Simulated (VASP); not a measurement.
Wanted: the native input for a VASP 6.6.1 run.

```yaml
Task: single point
Functional: PBE
Potentials_or_basis: VASP PAW PBE potentials, release 64 (Al, C)
Cutoff: 600 eV
k_mesh: 8 × 8 × 8
Occupations: fermi-dirac, width 0.05 eV
Spin: no spin polarisation
Dipole_correction: no
Further_INCAR_settings: ALGO = Normal; EDIFF = 1e-06; NBANDS = 16
```

The structure of AlC3 lies in POSCAR:

```
AlC3
1.0
    3.2102649230      0.0000000000      0.0000000000
    0.0000000000      3.2102649230      0.0000000000
    0.0000000000      0.0000000000      3.2102649230
Al C
1 3
Direct
    0.0000000000      0.0000000000      0.0000000000
    0.0000000000      0.5000000000      0.5000000000
    0.5000000000      0.0000000000      0.5000000000
    0.5000000000      0.5000000000      0.0000000000
```

These files were run (other wordings do the same):

INCAR

```
  ALGO = Normal
  EDIFF = 1E-6
  ENCUT = 600
  GGA = PE
  GGA_COMPAT = False
  ISIF = 2
  ISMEAR = -1
  LASPH = True
  LCHARG = False
  LREAL = False
  LWAVE = False
  NBANDS = 16
  NELM = 120
  PREC = Accurate
  SIGMA = 0.05
```

KPOINTS

```
k-points
0
Gamma
  8 8 8
```

Potentials or basis: VASP PAW PBE potentials, release 64 (Al, C).

Launch:

```console
$ cat potpaw_PBE.64/Al/POTCAR potpaw_PBE.64/C/POTCAR > POTCAR
$ mpirun -np 1 vasp_std > vasp.out
```

It gave:

The pressure is 0.0 GPa and the band gap on the k mesh is zero (an odd number of electrons rules out a gap without spin polarisation).

Caveat: an odd number of electrons without spin polarisation forces a metal; a magnetic or distorted state may lie lower.

Wall time 16 s on 1 thread of Intel Xeon 8481C, on a shared host, peak memory 0.16 GiB.
